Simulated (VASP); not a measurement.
# O (Pm-3m) in VASP: single point with LDA

Aim: the single point of O with LDA.

Program: VASP 6.6.1. These are calculated values, not measurements. Logs are shortened: lines on timing, memory, paths and dates and some standing lists are left out, and cuts for length are marked.

## 1. The cell of the first run

The structure is cubic, space group Pm-3m (No. 221). The conventional cell has a = 4.284 Å, b = 4.284 Å, c = 4.284 Å, α = 90.00°, β = 90.00°, γ = 90.00°. O (site symmetry 4/mmm) has 8 O at 3.03 Å within 4.0 Å.

## 2. Single point, LDA

Contents of INCAR:

```
SYSTEM = O
ALGO = Normal ; EDIFF = 1E-6
ENCUT = 600 ; GGA = CA
GGA_COMPAT = .False. ; ISIF = 2
ISMEAR = 1 ; LASPH = .True.
LCHARG = .False. ; LREAL = .False.
LWAVE = .False. ; NBANDS = 16
NELM = 120 ; PREC = Accurate
SIGMA = 0.1
```

Contents of KPOINTS:

```
k-points
0
Gamma
  4 4 4
  0 0 0
```

Contents of POSCAR:

```
O
1.0
    4.2842040000      0.0000000000      0.0000000000
    0.0000000000      4.2842040000      0.0000000000
    0.0000000000      0.0000000000      4.2842040000
O
3
Direct
    0.5000000000      0.5000000000      0.0000000000
    0.5000000000      0.0000000000      0.5000000000
    0.0000000000      0.5000000000      0.5000000000
```

Potentials or basis: VASP PAW LDA potentials, release 64 (O).

On the command line:

```console
> cat potpaw_LDA.64/O/POTCAR > POTCAR
> mpirun -np 1 vasp_std > vasp.out
```

OUTCAR:

```text
SYSTEM = O
   EDIFF = 1E-6
   ENCUT = 600
   GGA = CA
   ISIF = 2
   ISMEAR = 1
   LASPH = .True.
   LREAL = .False.
   NELM = 120
   PREC = Accurate

 ion  position               nearest neighbor table
   1  0.500  0.500  0.000-
   2  0.500  0.000  0.500-
   3  0.000  0.500  0.500-

  LATTYP: Found a simple cubic cell.
 ALAT       =     4.2842040000

  Lattice vectors:

 A1 = (   4.2842040000,   0.0000000000,   0.0000000000)
 A2 = (   0.0000000000,   4.2842040000,   0.0000000000)
 A3 = (   0.0000000000,   0.0000000000,   4.2842040000)

Analysis of symmetry for initial positions (statically):
=====================================================================
 Subroutine PRICEL returns:
 Original cell was already a primitive cell.

 Routine SETGRP: Setting up the symmetry group for a
 simple cubic supercell.

 Subroutine GETGRP returns: Found 48 space group operations
 (whereof 48 operations were pure point group operations)
 out of a pool of 48 trial point group operations.

The static configuration has the point symmetry O_h .

Analysis of symmetry for dynamics (positions and initial velocities):
=====================================================================
 Subroutine PRICEL returns:
 Original cell was already a primitive cell.

 Routine SETGRP: Setting up the symmetry group for a
 simple cubic supercell.

 Subroutine GETGRP returns: Found 48 space group operations
 (whereof 48 operations were pure point group operations)
 out of a pool of 48 trial point group operations.

The dynamic configuration has the point symmetry O_h .

 Subroutine INISYM returns: Found 48 space group operations
 (whereof 48 operations are pure point group operations),
 and found     1 'primitive' translations

----------------------------------------------------------------------------------------

                                     Primitive cell

  volume of cell :      78.6340

  direct lattice vectors                    reciprocal lattice vectors
     4.284204000  0.000000000  0.000000000     0.233415589  0.000000000  0.000000000
     0.000000000  4.284204000  0.000000000     0.000000000  0.233415589  0.000000000
     0.000000000  0.000000000  4.284204000     0.000000000  0.000000000  0.233415589

  length of vectors
     4.284204000  4.284204000  4.284204000     0.233415589  0.233415589  0.233415589

  position of ions in fractional coordinates (direct lattice)
     0.500000000  0.500000000  0.000000000
     0.500000000  0.000000000  0.500000000
     0.000000000  0.500000000  0.500000000

  ion indices of the primitive-cell ions
   primitive index   ion index
                 1           1
                 2           2
                 3           3

----------------------------------------------------------------------------------------

 KPOINTS: k-points

Automatic generation of k-mesh.
 Grid dimensions read from file:
 generate k-points for:    4    4    4

 Generating k-lattice:

  Cartesian coordinates                     Fractional coordinates (reciprocal lattice)
     0.058353897  0.000000000  0.000000000     0.250000000  0.000000000  0.000000000
     0.000000000  0.058353897  0.000000000     0.000000000  0.250000000  0.000000000
     0.000000000  0.000000000  0.058353897     0.000000000  0.000000000  0.250000000

  Length of vectors
     0.058353897  0.058353897  0.058353897

  Shift w.r.t. Gamma in fractional coordinates (k-lattice)
     0.000000000  0.000000000  0.000000000

 Subroutine IBZKPT returns following result:
 ===========================================

 Found     10 irreducible k-points:

 Following reciprocal coordinates:
            Coordinates               Weight
  0.000000  0.000000  0.000000      1.000000
  0.250000  0.000000  0.000000      6.000000
  0.500000  0.000000  0.000000      3.000000
  0.250000  0.250000  0.000000     12.000000
  0.500000  0.250000  0.000000     12.000000
  0.500000  0.500000  0.000000      3.000000
  0.250000  0.250000  0.250000      8.000000
  0.500000  0.250000  0.250000     12.000000
  0.500000  0.500000  0.250000      6.000000
  0.500000  0.500000  0.500000      1.000000
   k-points           NKPTS =     10   k-points in BZ     NKDIM =     10   number of bands    NBANDS=     16
   number of dos      NEDOS =    301   number of ions     NIONS =      3
   total plane-waves  NPLWV =  46656
   dimension x,y,z NGX =    36 NGY =   36 NGZ =   36
   dimension x,y,z NGXF=    72 NGYF=   72 NGZF=   72
   ions per type =               3
   NGX,Y,Z   is equivalent  to a cutoff of  13.97, 13.97, 13.97 a.u.
   NGXF,Y,Z  is equivalent  to a cutoff of  27.94, 27.94, 27.94 a.u.
 SYSTEM =  O
   PREC   = accura    normal or accurate (medium, high low for compatibility)
   ISTART =      0    job   : 0-new  1-cont  2-samecut
   ICHARG =      2    charge: 1-file 2-atom 10-const
   ISPIN  =      1    spin polarized calculation?
   LNONCOLLINEAR =      F non collinear calculations
   LSORBIT =      F    spin-orbit coupling
   LASPH  =      T    aspherical Exc in radial PAW
   ENCUT  =  600.0 eV  44.10 Ry    6.64 a.u.   8.56  8.56  8.56*2*pi/ulx,y,z
   NELM   =    120;   NELMIN=  2; NELMDL= -5     # of ELM steps
   EDIFF  = 0.1E-05   stopping-criterion for ELM
   LREAL  =      F    real-space projection
   EDIFFG = 0.1E-04   stopping-criterion for IOM
   NSW    =      0    number of steps for IOM
   IBRION =     -1    ionic relax: 0-MD 1-quasi-New 2-CG
   NFREE  =      0    steps in history (QN), initial steepest desc. (CG)
   ISIF   =      2    stress and relaxation
   ISYM   =      2    0-nonsym 1-usesym 2-fastsym
   POTIM  = 0.5000    time-step for ionic-motion
   TEBEG  =    0.0;   TEEND  =   0.0 temperature during run
   PSTRESS=    0.0 pullay stress
   NELECT =      18.0000    total number of electrons
   NUPDOWN=      -1.0000    fix difference up-down
   EMIN   =  10.00;   EMAX   =-10.00  energy-range for DOS
   EFERMI =   0.00;   METHOD = LEGACY
   ISMEAR =     1;   SIGMA  =   0.10  broadening in eV -4-tet -1-fermi 0-gaus
   EFERMI_NEDOS =   21; number of points for ismear=-14 and -15
   IALGO  =     38    algorithm
   IMIX   =      4    mixing-type and parameters
     AMIX     =   0.40;   BMIX     =  1.00
     AMIX_MAG =   1.60;   BMIX_MAG =  1.00
  volume/ion in A,a.u.               =      26.21       176.88
  Fermi-wavevector in a.u.,A,eV,Ry     =   1.001449  1.892464 13.645285  1.002900
  Thomas-Fermi vector in A             =   2.133872
   LORBIT       =      0    0 simple, 1 ext, 2 COOP (PROOUT), +10 PAW based schemes
   GGA     = CA    functional components
   LHFCALC =     F    Hartree Fock is set to
   AEXX    =    0.0000 exact exchange contribution
   IVDW    =     0    specifies the selected vdW correction
   LEPSILON=     F    determine dielectric tensor
   LRPA    =     F    only Hartree local field effects (RPA)
 non-spin polarized calculation
 Methfessel and Paxton  Order N= 1 SIGMA  =   0.10
  energy-cutoff  :      600.00
  volume of cell :       78.63
 maximum number of plane-waves:      2657
 NGX is ok and might be reduce to    36
   NGX = 17   NGY = 17   NGZ = 17

 number of electron      18.0000015 magnetization

 Free energy of the ion-electron system (eV)
  ---------------------------------------------------
  ext. energy  EPLUGINS =         0.00000000
  ---------------------------------------------------
  free energy    TOTEN  =        -3.48750652 eV

  energy without entropy =       -3.49475681  energy(sigma->0) =       -3.48992329

 E-fermi :  -6.5006     XC(G=0):  -6.9206

 val. band max:       -6.5008730328   @ k =   0.5000   0.2500   0.0000
 cond. band min:      -6.4960105528   @ k =   0.2500   0.2500   0.0000
 fundamental gap:      0.0048624800
 Fermi energy:        -6.5005825192

 k-point     1 :       0.0000    0.0000    0.0000
  band No.  band energies     occupation
      1     -21.8559      2.00000
      2     -21.2371      2.00000
      3     -21.2371      2.00000
      4      -7.6219      2.00000
      5      -7.6219      2.00000
      6      -7.6219      2.00000
[... 8 lines left out ...]
     15       8.5929      0.00000
     16       8.5929      0.00000

 k-point     2 :       0.2500    0.0000    0.0000
  band No.  band energies     occupation
      1     -21.7782      2.00000
      2     -21.3171      2.00000
      3     -21.2341      2.00000
      4      -7.5063      2.00000
      5      -7.5063      2.00000
      6      -7.4933      2.00000
[... 8 lines left out ...]
     15       7.8037      0.00000
     16       9.1041      0.00000

 k-point     3 :       0.5000    0.0000    0.0000
  band No.  band energies     occupation
      1     -21.6511      2.00000
      2     -21.4464      2.00000
      3     -21.2309      2.00000
      4      -7.3426      2.00000
      5      -7.3426      2.00000
      6      -7.1444      2.00000
[... 8 lines left out ...]
     15       8.2633      0.00000
     16       9.7361      0.00000

 k-point     4 :       0.2500    0.2500    0.0000
  band No.  band energies     occupation
      1     -21.7078      2.00000
      2     -21.3386      2.00000
      3     -21.2785      2.00000
      4      -7.6513      2.00000
      5      -7.3875      2.00000
      6      -7.1964      2.00000
[... 8 lines left out ...]
     15       6.9343      0.00000
     16       8.4830      0.00000

 k-point     5 :       0.5000    0.2500    0.0000
  band No.  band energies     occupation
      1     -21.5881      2.00000
      2     -21.4415      2.00000
      3     -21.2908      2.00000
      4      -7.5557      2.00000
      5      -7.4104      2.00000
      6      -7.2091      2.00000
[... 8 lines left out ...]
     15       7.6068      0.00000
     16       7.9679      0.00000

 k-point     6 :       0.5000    0.5000    0.0000
  band No.  band energies     occupation
      1     -21.4392      2.00000
      2     -21.4366      2.00000
      3     -21.4366      2.00000
      4      -7.6856      2.00000
      5      -7.5989      2.00000
      6      -6.9351      2.00000
[... 8 lines left out ...]
     15       6.1325      0.00000
     16       6.9890      0.00000

 k-point     7 :       0.2500    0.2500    0.2500
  band No.  band energies     occupation
      1     -21.6475      2.00000
      2     -21.3347      2.00000
      3     -21.3347      2.00000
      4      -7.8319      2.00000
      5      -7.2420      2.00000
      6      -7.2420      2.00000
[... 8 lines left out ...]
     15       7.3803      0.00000
     16       7.3803      0.00000

 k-point     8 :       0.5000    0.2500    0.2500
  band No.  band energies     occupation
      1     -21.5412      2.00000
      2     -21.4367      2.00000
      3     -21.3307      2.00000
      4      -7.8797      2.00000
      5      -7.4329      2.00000
      6      -7.3055      2.00000
[... 8 lines left out ...]
     15       7.7658      0.00000
     16       8.0704      0.00000

 k-point     9 :       0.5000    0.5000    0.2500
  band No.  band energies     occupation
      1     -21.4332      2.00000
      2     -21.4319      2.00000
      3     -21.4319      2.00000
      4      -8.0552      2.00000
      5      -7.5797      2.00000
      6      -7.3509      2.00000
[... 8 lines left out ...]
     15       6.6260      0.00000
     16       7.3695      0.00000

 k-point    10 :       0.5000    0.5000    0.5000
  band No.  band energies     occupation
      1     -21.4271      2.00000
      2     -21.4271      2.00000
      3     -21.4271      2.00000
      4      -8.2915      2.00000
      5      -7.5604      2.00000
      6      -7.5604      2.00000
[... 8 lines left out ...]
     15       7.6369      0.00000
     16       7.6369      0.00000

------------------------ aborting loop because EDIFF is reached ----------------------------------------

  FORCE on cell =-STRESS in cart. coord.  units (eV):
  Direction    XX          YY          ZZ          XY          YZ          ZX
  --------------------------------------------------------------------------------------
  -------------------------------------------------------------------------------------
  Total       -5.6059635     -5.6059635     -5.6059635      0.0000000      0.0000000     -0.0000000
  in kB     -114.2221746   -114.2221746   -114.2221746      0.0000000      0.0000000     -0.0000000
  external PRESSURE =    -114.2221746 kB  Pullay stress =       0.0000000 kB

 VOLUME and BASIS-vectors are now :
 -----------------------------------------------------------------------------
  energy-cutoff  :      600.00
  volume of cell :       78.63
      direct lattice vectors                 reciprocal lattice vectors
     4.284204000  0.000000000  0.000000000     0.233415589  0.000000000  0.000000000
     0.000000000  4.284204000  0.000000000     0.000000000  0.233415589  0.000000000
     0.000000000  0.000000000  4.284204000     0.000000000  0.000000000  0.233415589

 POSITION                                       TOTAL-FORCE (eV/Angst)
 -----------------------------------------------------------------------------------
      2.14210      2.14210      0.00000         0.000000      0.000000      0.000000
      2.14210      0.00000      2.14210         0.000000      0.000000      0.000000
      0.00000      2.14210      2.14210         0.000000      0.000000      0.000000
 -----------------------------------------------------------------------------------
    total drift:                                0.000000      0.000000      0.000000

  FREE ENERGIE OF THE ION-ELECTRON SYSTEM (eV)
  ---------------------------------------------------
  free  energy   TOTEN  =        -3.4875065244 eV

  energy  without entropy=       -3.4947568077  energy(sigma->0) =       -3.48992329
```

Wall time 10 s (1 thread of Intel Xeon Platinum 8375C at 2.90GHz (Ice Lake), shared host); peak memory 0.15 GiB.

Results:

```
Free energy            : -3.4875 eV
Pressure               : -11.4 GPa
Band gap on the k mesh : zero (bands 9 and 10 overlap by 0.49 eV)
```

Levels at points of the mesh, in eV from the Fermi level:
```csv
k point,band 5,band 6,band 7,band 8,band 9,band 10,band 11,band 12,band 13,band 14
"(0.00, 0.00, 0.00)",-1.12,-1.12,-0.10,-0.10,-0.10,0.26,0.26,0.26,8.31,13.29
"(0.50, 0.00, 0.00)",-0.84,-0.64,-0.54,-0.31,-0.31,-0.20,0.15,0.15,10.27,11.04
"(0.50, 0.50, 0.00)",-1.10,-0.43,-0.41,-0.41,-0.29,-0.29,0.19,0.32,11.45,12.63
"(0.50, 0.50, 0.50)",-1.06,-1.06,-1.06,0.20,0.20,0.33,0.33,0.33,11.62,14.14
```

Caveat: the k points lie up to 0.37 Å⁻¹ apart; the nearest neighbours stand farther apart than a usual bond.
